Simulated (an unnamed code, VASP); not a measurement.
**One calculation of WS2, two programs**

```
W S
1.0
     1.54677    0.89303    6.03752
    -1.54677    0.89303    6.03752
     0.00000   -1.78605    6.03752
W S
1 2
Direct
  0.00065 0.00065 0.00065
  0.24604 0.24604 0.24604
  0.42201 0.42201 0.42201
```

Change from the starting cell: volume scaled by 0.94, ions relaxed.

Alike in both runs: functional PBE; k mesh 16 × 16 × 16; occupations fermi-dirac, width 0.02 eV; collinear spin.

The unnamed code relaxed the structure, and its values are those at the end. VASP's run is a single point on that final structure, the one shown.

```csv
,VASP,unnamed code
version,VASP 6.6.1,unnamed code
potentials or method,"VASP PAW PBE potentials, release 64 (W_sv, S)","plane-wave PAW, scalar-relativistic"
plane-wave cutoff (eV),520,420
valence electrons in the cell,26,26
```

VASP gave:

- gap on the k mesh at the Fermi level (eV): 0.91
- pressure (GPa): 9.4
- rms of the force components (eV/Å): 0.005
- net moment per atom (μB): 0.00

**Question.** Which values does the unnamed code return?

**Answer.** gap on the k mesh at the Fermi level (eV): 0.89; pressure (GPa): 9.5; rms of the force components (eV/Å): 0.004; net moment per atom (μB): 0.00.

The unnamed code's warnings: seeded moment not kept, stress scf threshold loose.

Spin-orbit coupling is off throughout.

Run times:

- unnamed code: 5.4 min of wall time on 1 thread of an Intel Xeon Platinum 8259CL (Skylake/Cascade Lake), started by `dft run input.yaml --threads 1 --pin off --max-ram 3072MiB --backend cpu --events-out ev --progress --plain --runs-dir out`.

Each time is that of a single run on a shared host, so it is rough. The unnamed code's time covers its whole relaxation, of 4 steps. The unnamed code was a development build.
